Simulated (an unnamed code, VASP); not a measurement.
# BAsH6 in VASP and in the unnamed code

INCAR

```
PREC = Accurate
ENCUT = 520
EDIFF = 1E-7
ISMEAR = 0
SIGMA = 0.05
LREAL = F
LASPH = T
NELM = 60
ALGO = Normal
ISIF = 2
LWAVE = F
LCHARG = F
GGA = PE
IBRION = 2
NSW = 60
EDIFFG = -0.03
```

The input KPOINTS:

```
regular mesh
0
Gamma
  1 1 1
```

File POSCAR:

```
BAsH6
1.0
   10.8000000000      0.0000000000      0.0000000000
    0.0000000000     11.1000000000      0.0000000000
    0.0000000000      0.0000000000     11.4000000000
B As H
1 1 6
Direct
    0.4355217049      0.4372643616      0.5610847006
    0.5468370368      0.5455711710      0.4556280704
    0.4991371513      0.3753682516      0.6213519655
    0.3719062586      0.4991604715      0.6213519655
    0.3719062586      0.3753682516      0.5008174357
    0.4655803323      0.6246317484      0.3786480345
    0.6280937414      0.4665105936      0.3786480345
    0.6280937414      0.6246317484      0.5326081062
```

Input for the unnamed code:

```yaml
crystal:
  lattice:
    - [10.8, 0.0, 0.0]
    - [0.0, 11.1, 0.0]
    - [0.0, 0.0, 11.4]
  atoms:
    - { symbol: B, position: [0.4355217049, 0.4372643616, 0.5610847006] }
    - { symbol: As, position: [0.5468370368, 0.545571171, 0.4556280704] }
    - { symbol: H, position: [0.4991371513, 0.3753682516, 0.6213519655] }
    - { symbol: H, position: [0.3719062586, 0.4991604715, 0.6213519655] }
    - { symbol: H, position: [0.3719062586, 0.3753682516, 0.5008174357] }
    - { symbol: H, position: [0.4655803323, 0.6246317484, 0.3786480345] }
    - { symbol: H, position: [0.6280937414, 0.4665105936, 0.3786480345] }
    - { symbol: H, position: [0.6280937414, 0.6246317484, 0.5326081062] }
basis:
  ecutwfc: 420
kpoints:
  mp_grid: { grid: [1, 1, 1] }
hamiltonian:
  xc: pbe
scf:
  occupations: { method: gaussian, width: 0.05 }
output:
  forces: true
  eigenvalues: true
  populations: true
  write_density: true
  write_potential: true
  elf: true
  volumetric_format: npy
relax:
  adjacent_minimum: "off"
  f_tol: 0.03
  max_steps: 40
```

Alike in both runs: task relaxation of the atoms; functional PBE; k mesh 1 × 1 × 1; occupations gaussian, width 0.05 eV; no spin polarisation.

```csv
,VASP,unnamed code
version,VASP 6.6.1,unnamed code
potentials or method,"VASP PAW PBE potentials, release 64 (B, As, H)","scalar-relativistic, plane waves, PAW"
plane-wave cutoff (eV),520,420
valence electrons in the cell,14,24
```

```csv
,VASP,unnamed code,unnamed code less VASP
"gap on the k mesh at the Fermi level, each at its own relaxed structure (eV)",5.99,6.02,+0.023
```

VASP's potentials hold 14 valence electrons a cell and the unnamed code's 24, so a difference there can come from the potentials and not from the codes. The unnamed code's warnings: xc potential rough in thin density.

How long it took:

- unnamed code: 7.5 s of wall time on 4 threads of an Arm Neoverse V1, started by `dft run input.yaml --threads 4 --pin off --max-ram 11264MiB --backend cpu --events-out ev --progress --plain --runs-dir out`.

Each run was timed once on a shared host, so it is rough. The unnamed code's time covers its whole relaxation, of 5 steps. The unnamed code was a development build.
